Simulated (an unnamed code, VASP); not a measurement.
# Two plane-wave programs on Ca

The input POSCAR:

```
Ca
1.0
    3.9799995206      0.0000000000      0.0000000000
   -1.9899997603      3.4467806919      0.0000000000
    0.0000000000      0.0000000000      6.5200000000
Ca
2
Direct
    0.2956448866      0.6666666667      0.2500000000
    0.6666666667      0.3333333333      0.7500000000
```

The input INCAR.step1:

```
  ALGO = Normal
  EDIFF = 1E-4
  ENCUT = 520
  GGA = PE
  ISMEAR = 0
  LASPH = True
  LCHARG = False
  LREAL = False
  LWAVE = True
  NBANDS = 17
  NELM = 80
  PREC = Accurate
  SIGMA = 0.15
```

Contents of INCAR.step2:

```
  ALGO = Normal
  EDIFF = 1E-6
  ENCUT = 520
  ISIF = 2
  ISMEAR = 0
  ISTART = 1
  LASPH = True
  LCHARG = True
  LELF = True
  LMIXTAU = True
  LREAL = False
  LVHAR = True
  LWAVE = False
  METAGGA = R2SCAN
  NBANDS = 17
  NELM = 80
  PREC = Accurate
  SIGMA = 0.15
```

KPOINTS

```
k-points
0
Gamma
  12 12 8
```

Input for the unnamed code:

```yaml
crystal:
  lattice:
    - [3.9799995206, 0.0, 0.0]
    - [-1.9899997603, 3.4467806919, 0.0]
    - [0.0, 0.0, 6.52]
  atoms:
    - { symbol: Ca, position: [0.2956448866, 0.6666666667, 0.25] }
    - { symbol: Ca, position: [0.6666666667, 0.3333333333, 0.75] }
basis:
  ecutwfc: 500
kpoints:
  mp_grid: { grid: [12, 12, 8] }
hamiltonian:
  xc: r2scan
scf:
  occupations: { method: gaussian, width: 0.15 }
output:
  forces: true
  stress: true
  eigenvalues: true
```

Alike in both runs: task single point; functional r2SCAN; k mesh 12 × 12 × 8; occupations gaussian, width 0.15 eV; no spin polarisation.

|  | VASP | unnamed code |
| --- | --- | --- |
| version | VASP 6.6.1 | unnamed code |
| potentials or method | VASP PAW PBE potentials, release 64 (Ca_sv) | scalar-relativistic, plane waves, PAW |
| plane-wave cutoff (eV) | 520 | 500 |
| valence electrons in the cell | 20 | 20 |

```csv
,VASP,unnamed code,unnamed code less VASP
gap on the k mesh at the Fermi level (eV),none,none,-
pressure (GPa),-0.5,-0.5,-0.04
"traceless stress, the component that is largest in VASP (GPa)",0.27,0.27,-0.001
rms of the force components (eV/Å),0.033,0.033,0.0000
```

VASP's potentials were made for PBE, not for r2SCAN. Atom by atom the forces differ by 0.000 eV/Å (rms over components). A gap of «none» marks a metal or a gap that the smearing closes. With one functional, cell and mesh, what is left measures potentials, basis and numerics.

Run times:

|  | unnamed code | VASP |
| --- | --- | --- |
| wall time | 66 s | not given |
| run on | 1 thread | 1 core |
| processor | Arm Neoverse V1 | Intel Xeon 8259CL |
| launch command | `dft run input.yaml --threads 1 --pin off --max-ram 2560MiB --backend cpu --events-out ev --progress --plain --runs-dir out` | `mpirun -np 1 vasp_std > vasp.out` |

Each time is that of a single run on a shared host, so it is rough. A run may also have computed things that aren't shown. The unnamed code was a development build. These times show the scale of the cost.
